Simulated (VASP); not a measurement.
# GdN (Fm-3m) in VASP: notebook

The runs below take GdN through single point, with PBE+U.

All numbers are computed with VASP 6.6.1; they aren't measurements. Logs are shortened: lines on timing, memory, paths and dates and some standing lists are left out, and cuts for length are marked.

## (1) The cell of the first run

The structure is cubic, space group Fm-3m (No. 225). Conventional cell: a = 4.999 Å, b = 4.999 Å, c = 4.999 Å, α = 90.00°, β = 90.00°, γ = 90.00°. Gd (site symmetry m-3m) has 6 N at 2.50 Å within 3.3 Å. Within 3.3 Å of N (site symmetry m-3m) lie 6 Gd at 2.50 Å.

## (2) Single point, PBE+U, collinear spin

File INCAR:

```
SYSTEM = GdN
  ALGO = Normal
  EDIFF = 1E-6
  ENCUT = 600
  GGA = PE
  GGA_COMPAT = .FALSE.
  ISIF = 2
  ISMEAR = 0
  ISPIN = 2
  LASPH = .TRUE.
  LCHARG = .FALSE.
  LDAU = .TRUE.
  LDAUJ = 0.5 0
  LDAUL = 3 -1
  LDAUPRINT = 1
  LDAUTYPE = 1
  LDAUU = 4 0
  LMAXMIX = 6
  LORBIT = 11
  LREAL = .FALSE.
  LWAVE = .FALSE.
  MAGMOM = 6.92 -0.13
  NBANDS = 22
  NELM = 200
  PREC = Accurate
  SIGMA = 0.05
```

File KPOINTS:

```
k-points
0
G
  7 7 7
  0 0 0
```

File POSCAR:

```
GdN
1.0
    0.0000000000      2.4994985700      2.4994985700
    2.4994985700      0.0000000000      2.4994985700
    2.4994985700      2.4994985700      0.0000000000
Gd N
1 1
Direct
    0.5000000000      0.5000000000      0.5000000000
    0.0000000000      0.0000000000      0.0000000000
```

Potentials or basis: VASP PAW PBE potentials, release 64 (Gd, N).

On the command line:

```
$ cat potpaw_PBE.64/Gd/POTCAR potpaw_PBE.64/N/POTCAR > POTCAR
$ mpirun -np 1 vasp_std > vasp.out
```

OUTCAR:

```text
SYSTEM = GdN
   EDIFF = 1E-6
   ENCUT = 600
   GGA = PE
   ISIF = 2
   ISMEAR = 0
   ISPIN = 2
   LASPH = .TRUE.
   LORBIT = 11
   LREAL = .FALSE.
   NELM = 200
   PREC = Accurate

 ion  position               nearest neighbor table
   1  0.500  0.500  0.500-   2 2.50   2 2.50   2 2.50   2 2.50   2 2.50   2 2.50
   2  0.000  0.000  0.000-   1 2.50   1 2.50   1 2.50   1 2.50   1 2.50   1 2.50

  LATTYP: Found a face centered cubic cell.
 ALAT       =     4.9989971400

  Lattice vectors:

 A1 = (   0.0000000000,   2.4994985700,   2.4994985700)
 A2 = (   2.4994985700,   0.0000000000,   2.4994985700)
 A3 = (   2.4994985700,   2.4994985700,   0.0000000000)

Analysis of symmetry for initial positions (statically):
=====================================================================
 Subroutine PRICEL returns:
 Original cell was already a primitive cell.

 Routine SETGRP: Setting up the symmetry group for a
 face centered cubic supercell.

 Subroutine GETGRP returns: Found 48 space group operations
 (whereof 48 operations were pure point group operations)
 out of a pool of 48 trial point group operations.

The static configuration has the point symmetry O_h .

Analysis of symmetry for dynamics (positions and initial velocities):
=====================================================================
 Subroutine PRICEL returns:
 Original cell was already a primitive cell.

 Routine SETGRP: Setting up the symmetry group for a
 face centered cubic supercell.

 Subroutine GETGRP returns: Found 48 space group operations
 (whereof 48 operations were pure point group operations)
 out of a pool of 48 trial point group operations.

The dynamic configuration has the point symmetry O_h .

Analysis of structural, dynamic, and magnetic symmetry:
=====================================================================
 Subroutine PRICEL returns:
 Original cell was already a primitive cell.

 Routine SETGRP: Setting up the symmetry group for a
[... 179 lines left out ...]
  o =  0.9894  v =  0.6124 -0.0000 -0.7906  0.0000 -0.0010  0.0002 -0.0007  0.0000  0.0000  0.0000  0.0000  0.0000  0.0000  0.0000      0.0000  0.0000  0.0000  0.0000  0.0000  0.0000  0.0000  0.0000  0.0000  0.0000  0.0000  0.0000  0.0000  0.0000
  o =  0.9911  v = -0.0000  0.0000 -0.0000 -0.2323 -0.5956 -0.0000  0.7689  0.0000  0.0000  0.0000  0.0000  0.0000  0.0000  0.0000      0.0000  0.0000  0.0000  0.0000  0.0000  0.0000  0.0000  0.0000  0.0000  0.0000  0.0000  0.0000  0.0000  0.0000
  o =  0.9911  v =  0.7906  0.0000  0.6124 -0.0000 -0.0000 -0.0000  0.0000  0.0000  0.0000  0.0000  0.0000  0.0000  0.0000  0.0000      0.0000  0.0000  0.0000  0.0000  0.0000  0.0000  0.0000  0.0000  0.0000  0.0000  0.0000  0.0000  0.0000  0.0000
  o =  0.9911  v = -0.0000 -0.0000  0.0000  0.9726 -0.1423  0.0000  0.1837  0.0000  0.0000  0.0000  0.0000  0.0000  0.0000  0.0000      0.0000  0.0000  0.0000  0.0000  0.0000  0.0000  0.0000  0.0000  0.0000  0.0000  0.0000  0.0000  0.0000  0.0000

 number of electron      23.0000005 magnetization       6.9999085

 Free energy of the ion-electron system (eV)
  ---------------------------------------------------
  ext. energy  EPLUGINS =         0.00000000
  ---------------------------------------------------
  free energy    TOTEN  =       -22.95362023 eV

  energy without entropy =      -22.95319500  energy(sigma->0) =      -22.95340761

 E-fermi :   3.6358     XC(G=0): -11.5383

 val. band max:        3.6104326502   @ k =   0.1429   0.1429   0.0000
 cond. band min:       4.0038083279   @ k =   0.0000   0.0000   0.0000
 fundamental gap:      0.3933756777
 Fermi energy:         3.6358239857

 spin component 1

 k-point     1 :       0.0000    0.0000    0.0000
  band No.  band energies     occupation
      1     -39.9732      1.00000
      2     -16.9659      1.00000
      3     -16.9659      1.00000
      4     -16.9659      1.00000
      5      -9.1006      1.00000
      6      -1.3930      1.00000
[... 489 lines left out ...]
     21      15.1695      0.00000
     22      16.5567      0.00000
 Fermi energy:         3.6358239857

 spin component 2

 k-point     1 :       0.0000    0.0000    0.0000
  band No.  band energies     occupation
      1     -36.8584      1.00000
      2     -14.7042      1.00000
      3     -14.7042      1.00000
      4     -14.7042      1.00000
      5      -9.1429      1.00000
      6       3.2539      1.00000
[... 489 lines left out ...]
     21      15.9994      0.00000
     22      17.6751      0.00000

------------------------ aborting loop because EDIFF is reached ----------------------------------------

  FORCE on cell =-STRESS in cart. coord.  units (eV):
  Direction    XX          YY          ZZ          XY          YZ          ZX
  --------------------------------------------------------------------------------------
  -------------------------------------------------------------------------------------
  Total       -0.0339358     -0.0339358     -0.0339358     -0.0000000     -0.0000000      0.0000000
  in kB       -1.7409262     -1.7409262     -1.7409262     -0.0000000     -0.0000000      0.0000000
  external PRESSURE =      -1.7409262 kB  Pullay stress =       0.0000000 kB

 VOLUME and BASIS-vectors are now :
 -----------------------------------------------------------------------------
  energy-cutoff  :      600.00
  volume of cell :       31.23
      direct lattice vectors                 reciprocal lattice vectors
     0.000000000  2.499498570  2.499498570    -0.200040122  0.200040122  0.200040122
     2.499498570  0.000000000  2.499498570     0.200040122 -0.200040122  0.200040122
     2.499498570  2.499498570  0.000000000     0.200040122  0.200040122 -0.200040122

 POSITION                                       TOTAL-FORCE (eV/Angst)
 -----------------------------------------------------------------------------------
      2.49950      2.49950      2.49950        -0.000000     -0.000000     -0.000000
      0.00000      0.00000      0.00000         0.000000      0.000000      0.000000
 -----------------------------------------------------------------------------------
    total drift:                                0.000000      0.000000      0.000000

  FREE ENERGIE OF THE ION-ELECTRON SYSTEM (eV)
  ---------------------------------------------------
  free  energy   TOTEN  =       -22.9536202328 eV

  energy  without entropy=      -22.9531949957  energy(sigma->0) =      -22.95340761

 total charge

# of ion       s       p       d       f       tot
--------------------------------------------------
    1        2.034   5.665   0.536   6.977  15.213
    2        1.246   2.376   0.000   0.000   3.622
--------------------------------------------------
tot          3.280   8.041   0.536   6.977  18.835

 magnetization (x)

# of ion       s       p       d       f       tot
--------------------------------------------------
    1       -0.006  -0.084   0.077   6.869   6.856
    2       -0.008  -0.102   0.000   0.000  -0.111
--------------------------------------------------
tot         -0.014  -0.187   0.077   6.869   6.745
```

stdout:

```text
POSCAR found type information on POSCAR GdN
 POSCAR found :  2 types and       2 ions
 scaLAPACK will be used
 LDA part: xc-table for (Slater+PW92), standard interpolation
 POSCAR, INCAR and KPOINTS ok, starting setup
 FFT: planning ... GRIDC
 FFT: planning ... GRID_SOFT
 FFT: planning ... GRID
 WAVECAR not read
 entering main loop
```

Wall time 54 s (1 thread of Intel Xeon 8481C, shared host); peak memory 0.2 GiB.

Results:

```
Free energy                                           : -22.9536 eV
Pressure                                              : -0.2 GPa
Band gap on the k mesh                                : zero (filled and empty bands overlap)
Net moment                                            : 7.00 μB per cell
Site moments                                          : Gd +6.86; N -0.11 μB
Valence electrons inside the program's atomic spheres : Gd 15.21; N 3.62
```

Levels at points of the mesh, in eV from the Fermi level:
Spin up:
| k point | band 13 | band 14 | band 15 | band 16 | band 17 | band 18 |
| --- | --- | --- | --- | --- | --- | --- |
| (0.00, 0.00, 0.00) | 0.37 | 0.37 | 0.37 | 2.72 | 2.72 | 2.72 |
Spin down:
| k point | band 5 | band 6 | band 7 | band 8 | band 9 | band 10 | band 11 | band 12 |
| --- | --- | --- | --- | --- | --- | --- | --- | --- |
| (0.00, 0.00, 0.00) | -12.78 | -0.38 | -0.38 | -0.38 | 3.48 | 3.55 | 3.55 | 3.55 |

Eigenvalues of the final occupation matrices:
| site | spin | trace | eigenvalues |
| --- | --- | --- | --- |
| site 1 f | 1 | 6.93 | 0.99 0.99 0.99 0.99 0.99 0.99 0.99 |
| site 1 f | 2 | 0.06 | 0.00 0.00 0.00 0.00 0.01 0.01 0.01 |

Caveat: spin-orbit coupling is left out, which moves the levels of the heavy elements; a cell with one magnetic atom can't hold antiferromagnetic order, which such compounds often take.

## (3) Single point, PBE+U, collinear spin

File INCAR:

```
SYSTEM = GdN
ALGO = Normal
EDIFF = 1E-6
ENCUT = 600
GGA = PE
GGA_COMPAT = .False.
ISIF = 2
ISMEAR = 0
ISPIN = 2
LASPH = .True.
LCHARG = .False.
LDAU = .True.
LDAUJ = 0.5 0
LDAUL = 3 -1
LDAUPRINT = 1
LDAUTYPE = 1
LDAUU = 4 0
LMAXMIX = 6
LORBIT = 11
LREAL = .False.
LWAVE = .False.
MAGMOM = 7.61 -0.15
NBANDS = 22
NELM = 200
NUPDOWN = 7.0
PREC = Accurate
SIGMA = 0.05
```

File KPOINTS:

```
k-points
0
Gamma
  7 7 7
  0 0 0
```

POSCAR is that of step 2.

Potentials or basis: VASP PAW PBE potentials, release 64 (Gd, N).

On the command line:

```
$ cat potpaw_PBE.64/Gd/POTCAR potpaw_PBE.64/N/POTCAR > POTCAR
$ mpirun -np 1 vasp_std > vasp.out
```

It took 66 s on 1 thread of Intel Xeon 8481C, shared host; peak memory 0.2 GiB.

The run converged. Its results:

```
Free energy                                           : -22.9536 eV
Pressure                                              : -0.2 GPa
Net moment                                            : 7.00 μB per cell
Site moments                                          : Gd +6.86; N -0.11 μB
Valence electrons inside the program's atomic spheres : Gd 15.21; N 3.62
```

Eigenvalues of the final occupation matrices:
| site | spin | trace | eigenvalues |
| --- | --- | --- | --- |
| site 1 f | 1 | 6.93 | 0.99 0.99 0.99 0.99 0.99 0.99 0.99 |
| site 1 f | 2 | 0.06 | 0.00 0.00 0.00 0.00 0.01 0.01 0.01 |

Caveat: spin-orbit coupling is left out, which moves the levels of the heavy elements; the total moment is fixed, so each spin has its own Fermi level and the state may be an excited one; a cell with one magnetic atom can't hold antiferromagnetic order, which such compounds often take.

The gap in the log of VASP goes by the Fermi energy; the results here count the filled bands.